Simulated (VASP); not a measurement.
# CO (Pm-3m) in VASP: relaxation of cell and atoms with PBE

Aim: the relaxation of cell and atoms of CO with PBE.

Program: VASP 6.6.1. These are calculated values, not measurements. Logs are shortened: lines on timing, memory, paths and dates and some standing lists are left out, and cuts for length are marked.

### Step 1. The cell of the first run

The structure is cubic, space group Pm-3m (No. 221). Conventional cell: a = 2.498 Å, b = 2.498 Å, c = 2.498 Å, α = 90.00°, β = 90.00°, γ = 90.00°. C (site symmetry m-3m) has 8 O at 2.16 Å and 6 C at 2.50 Å within 2.9 Å. O (site symmetry m-3m) has 8 C at 2.16 Å and 6 O at 2.50 Å within 2.9 Å.

### Step 2. Relaxation of cell and atoms, PBE

INCAR

```
SYSTEM = CO
  PREC = Accurate
  ENCUT = 600
  EDIFF = 1E-7
  ISMEAR = 0
  SIGMA = 0.1
  LREAL = .FALSE.
  LASPH = .TRUE.
  NELM = 120
  ALGO = Normal
  ISIF = 3
  LWAVE = .FALSE.
  LCHARG = .FALSE.
  GGA = PE
  IBRION = 2
  NSW = 100
  EDIFFG = -0.01
  GGA_COMPAT = .FALSE.
  NELMIN = 4
```

KPOINTS

```
regular mesh
0
G
  22 22 22
  0 0 0
```

POSCAR

```
CO
1.0
    2.4978715652      0.0000000000      0.0000000000
    0.0000000000      2.4978715652      0.0000000000
    0.0000000000      0.0000000000      2.4978715652
C O
1 1
Direct
    0.0000000000      0.0000000000      0.0000000000
    0.5000000000      0.5000000000      0.5000000000
```

Potentials or basis: VASP PAW PBE potentials, release 64 (C, O).

Started as:

```
$ cat potpaw_PBE.64/C/POTCAR potpaw_PBE.64/O/POTCAR > POTCAR
$ mpirun -np 1 vasp_std > vasp.out
```

OUTCAR:

```text
SYSTEM = CO
   PREC = Accurate
   ENCUT = 600
   EDIFF = 1E-7
   ISMEAR = 0
   LREAL = .FALSE.
   LASPH = .TRUE.
   NELM = 120
   ISIF = 3
   GGA = PE
   IBRION = 2
   NSW = 100
   EDIFFG = -0.01
   NELMIN = 4

 ion  position               nearest neighbor table
   1  0.000  0.000  0.000-
   2  0.500  0.500  0.500-

  LATTYP: Found a simple cubic cell.
 ALAT       =     2.4978715652

  Lattice vectors:

 A1 = (   2.4978715652,   0.0000000000,   0.0000000000)
 A2 = (   0.0000000000,   2.4978715652,   0.0000000000)
 A3 = (   0.0000000000,   0.0000000000,   2.4978715652)

Analysis of symmetry for initial positions (statically):
=====================================================================
 Subroutine PRICEL returns:
 Original cell was already a primitive cell.

 Routine SETGRP: Setting up the symmetry group for a
 simple cubic supercell.

 Subroutine GETGRP returns: Found 48 space group operations
 (whereof 48 operations were pure point group operations)
 out of a pool of 48 trial point group operations.

The static configuration has the point symmetry O_h .

Analysis of symmetry for dynamics (positions and initial velocities):
=====================================================================
 Subroutine PRICEL returns:
 Original cell was already a primitive cell.

 Routine SETGRP: Setting up the symmetry group for a
 simple cubic supercell.

 Subroutine GETGRP returns: Found 48 space group operations
 (whereof 48 operations were pure point group operations)
 out of a pool of 48 trial point group operations.

The dynamic configuration has the point symmetry O_h .

 Subroutine INISYM returns: Found 48 space group operations
 (whereof 48 operations are pure point group operations),
 and found     1 'primitive' translations

----------------------------------------------------------------------------------------

                                     Primitive cell

  volume of cell :      15.5851

  direct lattice vectors                    reciprocal lattice vectors
     2.497871565  0.000000000  0.000000000     0.400340840  0.000000000  0.000000000
     0.000000000  2.497871565  0.000000000     0.000000000  0.400340840  0.000000000
     0.000000000  0.000000000  2.497871565     0.000000000  0.000000000  0.400340840

  length of vectors
     2.497871565  2.497871565  2.497871565     0.400340840  0.400340840  0.400340840

  position of ions in fractional coordinates (direct lattice)
     0.000000000  0.000000000  0.000000000
     0.500000000  0.500000000  0.500000000

  ion indices of the primitive-cell ions
   primitive index   ion index
                 1           1
                 2           2

----------------------------------------------------------------------------------------

 KPOINTS: regular mesh

Automatic generation of k-mesh.
 Grid dimensions read from file:
 generate k-points for:   22   22   22

 Generating k-lattice:

  Cartesian coordinates                     Fractional coordinates (reciprocal lattice)
     0.018197311  0.000000000  0.000000000     0.045454545  0.000000000  0.000000000
     0.000000000  0.018197311  0.000000000     0.000000000  0.045454545  0.000000000
     0.000000000  0.000000000  0.018197311     0.000000000  0.000000000  0.045454545

  Length of vectors
     0.018197311  0.018197311  0.018197311

  Shift w.r.t. Gamma in fractional coordinates (k-lattice)
     0.000000000  0.000000000  0.000000000
[... 55 lines left out ...]
   IBRION =      2    ionic relax: 0-MD 1-quasi-New 2-CG
   NFREE  =      1    steps in history (QN), initial steepest desc. (CG)
   ISIF   =      3    stress and relaxation
   ISYM   =      2    0-nonsym 1-usesym 2-fastsym
   POTIM  = 0.5000    time-step for ionic-motion
   TEBEG  =    0.0;   TEEND  =   0.0 temperature during run
   PSTRESS=    0.0 pullay stress
   NELECT =      10.0000    total number of electrons
   NUPDOWN=      -1.0000    fix difference up-down
   EMIN   =  10.00;   EMAX   =-10.00  energy-range for DOS
   EFERMI =   0.00;   METHOD = LEGACY
   ISMEAR =     0;   SIGMA  =   0.10  broadening in eV -4-tet -1-fermi 0-gaus
   EFERMI_NEDOS =   21; number of points for ismear=-14 and -15
   IALGO  =     38    algorithm
   IMIX   =      4    mixing-type and parameters
     AMIX     =   0.40;   BMIX     =  1.00
     AMIX_MAG =   1.60;   BMIX_MAG =  1.00
  volume/ion in A,a.u.               =       7.79        52.59
  Fermi-wavevector in a.u.,A,eV,Ry     =   1.412011  2.668314 27.126954  1.993775
  Thomas-Fermi vector in A             =   2.533803
   LORBIT       =      0    0 simple, 1 ext, 2 COOP (PROOUT), +10 PAW based schemes
   GGA     = PE    functional components
   LHFCALC =     F    Hartree Fock is set to
   AEXX    =    0.0000 exact exchange contribution
   IVDW    =     0    specifies the selected vdW correction
   LEPSILON=     F    determine dielectric tensor
   LRPA    =     F    only Hartree local field effects (RPA)
 conjugate gradient relaxation of ions
 non-spin polarized calculation
 Gauss-broadening in eV      SIGMA  =   0.10
  energy-cutoff  :      600.00
  volume of cell :       15.59
 maximum number of plane-waves:       552
 NGX is ok and might be reduce to    20

--------------------------------------- Ionic step        1  -------------------------------------------

 number of electron      10.0000000 magnetization

 number of electron       9.9999999 magnetization

 Free energy of the ion-electron system (eV)
  ---------------------------------------------------
  ext. energy  EPLUGINS =         0.00000000
  ---------------------------------------------------
  free energy    TOTEN  =        -8.11687259 eV

  energy without entropy =       -8.11122582  energy(sigma->0) =       -8.11404920

------------------------ aborting loop because EDIFF is reached ----------------------------------------

  FORCE on cell =-STRESS in cart. coord.  units (eV):
  Direction    XX          YY          ZZ          XY          YZ          ZX
  --------------------------------------------------------------------------------------
  -------------------------------------------------------------------------------------
  Total       -0.0743654     -0.0743654     -0.0743654     -0.0000000      0.0000000     -0.0000000
  in kB       -7.6448919     -7.6448919     -7.6448919     -0.0000000      0.0000000     -0.0000000
  external PRESSURE =      -7.6448919 kB  Pullay stress =       0.0000000 kB

 VOLUME and BASIS-vectors are now :
 -----------------------------------------------------------------------------
  energy-cutoff  :      600.00
  volume of cell :       15.59
      direct lattice vectors                 reciprocal lattice vectors
     2.497871565  0.000000000  0.000000000     0.400340840  0.000000000  0.000000000
     0.000000000  2.497871565  0.000000000     0.000000000  0.400340840  0.000000000
     0.000000000  0.000000000  2.497871565     0.000000000  0.000000000  0.400340840

 POSITION                                       TOTAL-FORCE (eV/Angst)
 -----------------------------------------------------------------------------------
      0.00000      0.00000      0.00000         0.000000      0.000000      0.000000
      1.24894      1.24894      1.24894         0.000000      0.000000      0.000000
 -----------------------------------------------------------------------------------
    total drift:                                0.000000      0.000000      0.000000

  FREE ENERGIE OF THE ION-ELECTRON SYSTEM (eV)
  ---------------------------------------------------
  free  energy   TOTEN  =        -8.1168725861 eV

  energy  without entropy=       -8.1112258154  energy(sigma->0) =       -8.11404920

--------------------------------------- Ionic step        2  -------------------------------------------

 number of electron       9.9999998 magnetization

 Free energy of the ion-electron system (eV)
  ---------------------------------------------------
  ext. energy  EPLUGINS =         0.00000000
  ---------------------------------------------------
  free energy    TOTEN  =        -8.11706858 eV

  energy without entropy =       -8.11145150  energy(sigma->0) =       -8.11426004

 E-fermi :   4.8055     XC(G=0): -12.3119

 val. band max:        4.8020662224   @ k =   0.1818   0.1818   0.0909
 cond. band min:       4.8073957460   @ k =   0.2727   0.1818   0.0000
 fundamental gap:      0.0053295237
 Fermi energy:         4.8055310978

 k-point     1 :       0.0000    0.0000    0.0000
  band No.  band energies     occupation
      1     -15.8269      2.00000
      2      -2.5159      2.00000
      3       2.1922      2.00000
      4       2.1922      2.00000
      5       2.1922      2.00000
      6       9.9035      0.00000
      7       9.9035      0.00000
      8       9.9035      0.00000
      9      19.0349      0.00000
[... 265 lines left out ...]
 k-point    24 :       0.0909    0.0909    0.0000
  band No.  band energies     occupation
      1     -15.5838      2.00000
      2      -3.1151      2.00000
      3       1.6727      2.00000
      4       2.3932      2.00000
      5       2.8906      2.00000
      6       9.1975      0.00000
      7       9.6787      0.00000
      8       9.7134      0.00000
      9      19.7188      0.00000

 [... further k-points ...]

------------------------ aborting loop because EDIFF is reached ----------------------------------------

  FORCE on cell =-STRESS in cart. coord.  units (eV):
  Direction    XX          YY          ZZ          XY          YZ          ZX
  --------------------------------------------------------------------------------------
  -------------------------------------------------------------------------------------
  Total        0.0017059      0.0017059      0.0017059      0.0000000      0.0000000      0.0000000
  in kB        0.1763200      0.1763200      0.1763200      0.0000000      0.0000000      0.0000000
  external PRESSURE =       0.1763200 kB  Pullay stress =       0.0000000 kB

 VOLUME and BASIS-vectors are now :
 -----------------------------------------------------------------------------
  energy-cutoff  :      600.00
  volume of cell :       15.50
      direct lattice vectors                 reciprocal lattice vectors
     2.493390901 -0.000000000 -0.000000000     0.401060259  0.000000000 -0.000000000
    -0.000000000  2.493390901 -0.000000000     0.000000000  0.401060259 -0.000000000
     0.000000000  0.000000000  2.493390901     0.000000000  0.000000000  0.401060259

 POSITION                                       TOTAL-FORCE (eV/Angst)
 -----------------------------------------------------------------------------------
      0.00000      0.00000      0.00000         0.000000     -0.000000      0.000000
      1.24670      1.24670      1.24670        -0.000000      0.000000      0.000000
 -----------------------------------------------------------------------------------
    total drift:                                0.000000      0.000000      0.000000

  FREE ENERGIE OF THE ION-ELECTRON SYSTEM (eV)
  ---------------------------------------------------
  free  energy   TOTEN  =        -8.1170685824 eV

  energy  without entropy=       -8.1114514980  energy(sigma->0) =       -8.11426004

 reached required accuracy - stopping structural energy minimisation
```

Wall time 90 s (1 thread of Oxide Virtual Turin-like, shared host); peak memory 0.14 GiB.

Results:

* Free energy: -8.1171 eV
* Relaxed volume: 7.75 Å³/atom
* Relaxed cell: a = 2.493 Å, b = 2.493 Å, c = 2.493 Å, α = 90.00°, β = 90.00°, γ = 90.00°
* Space group after relaxing (to 0.1 Å): Pm-3m (No. 221)
* Energy gained by relaxing: 0.1 meV/atom
* Ionic steps: 2
* Pressure after relaxing: 0.0 GPa
* Band gap on the k mesh: zero (bands 5 and 6 overlap by 1.99 eV)

Step by step:
| step | energy change (eV) | largest force (eV/Å) | pressure (GPa) | volume (Å³) |
| --- | --- | --- | --- | --- |
| 1 | 0.0000 | 0.0000 | -0.76 | 15.59 |
| 2 | -0.0002 | 0.0000 | 0.02 | 15.50 |

Final structure:
```xyz
2
Lattice="2.4934 0.0000 0.0000 0.0000 2.4934 0.0000 0.0000 0.0000 2.4934" Properties=species:S:1:pos:R:3 pbc="T T T"
C     0.0000    0.0000    0.0000
O     1.2467    1.2467    1.2467
```

Levels at points of the mesh, in eV from the Fermi level:
```csv
k point,band 1,band 2,band 3,band 4,band 5,band 6,band 7,band 8,band 9
"(0.00, 0.00, 0.00)",-20.63,-7.32,-2.61,-2.61,-2.61,5.10,5.10,5.10,14.23
"(0.50, 0.00, 0.00)",-18.50,-12.09,-0.87,-0.87,-0.56,0.64,3.09,3.09,19.46
"(0.50, 0.50, 0.00)",-17.07,-7.83,-7.31,-7.31,-0.37,3.86,3.86,3.96,17.42
"(0.50, 0.50, 0.50)",-16.13,-5.28,-3.86,-3.86,-3.86,-1.65,-1.65,-1.65,22.84
```
